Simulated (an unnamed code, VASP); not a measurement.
# Two plane-wave programs on InO2

```
CELL_PARAMETERS angstrom
0.00000 3.39635 3.39635
3.39635 0.00000 3.39635
3.39635 3.39635 0.00000
ATOMIC_POSITIONS crystal
In 0.00000 0.00000 0.00000
In 0.25000 0.25000 0.25000
O 0.62500 0.62500 0.62500
O 0.12500 0.62500 0.62500
O 0.62500 0.62500 0.12500
O 0.62500 0.12500 0.62500
```

Alike in both runs: task relaxation of cell and atoms; functional PBE; k mesh 10 × 10 × 10; occupations gaussian, width 0.1 eV; collinear spin.

|  | VASP | unnamed code |
| --- | --- | --- |
| version | VASP 6.6.1 | unnamed code |
| potentials or method | VASP PAW PBE potentials, release 64 (In_d, O) | scalar-relativistic, plane waves, PAW |
| plane-wave cutoff (eV) | 600 | 420 |
| valence electrons in the cell | 50 | 50 |

|  | VASP | unnamed code | unnamed code less VASP |
| --- | --- | --- | --- |
| gap on the k mesh at the Fermi level, each at its own relaxed structure (eV) | none | none | - |
| net moment per atom (μB) | 0.92 | 0.92 | +0.004 |
| size of the moment on the site where the two differ most (μB) | 1.14 | 1.30 | +0.160 |
| relaxed volume (Å³/atom) | 13.47 | 13.52 | +0.042 |
| relaxed length of the cell vector where the two differ most in proportion (Å) | 4.854 | 4.859 | +0.0050 |

Site moments also hang on the region over which each program counts them. A gap of «none» marks a metal or a gap that the smearing closes.

Run times:

- unnamed code: 112 s of wall time on 1 thread of an Intel Xeon Platinum 8259CL (Skylake/Cascade Lake), started by `dft run input.yaml --threads 1 --pin off --max-ram 2560MiB --backend cpu --events-out ev --progress --plain --runs-dir out`.

Each time is that of a single run on a host shared with other jobs, which can slow it. The unnamed code's time covers its whole relaxation, of 6 steps. The unnamed code was a development build. These times show the scale of the cost.
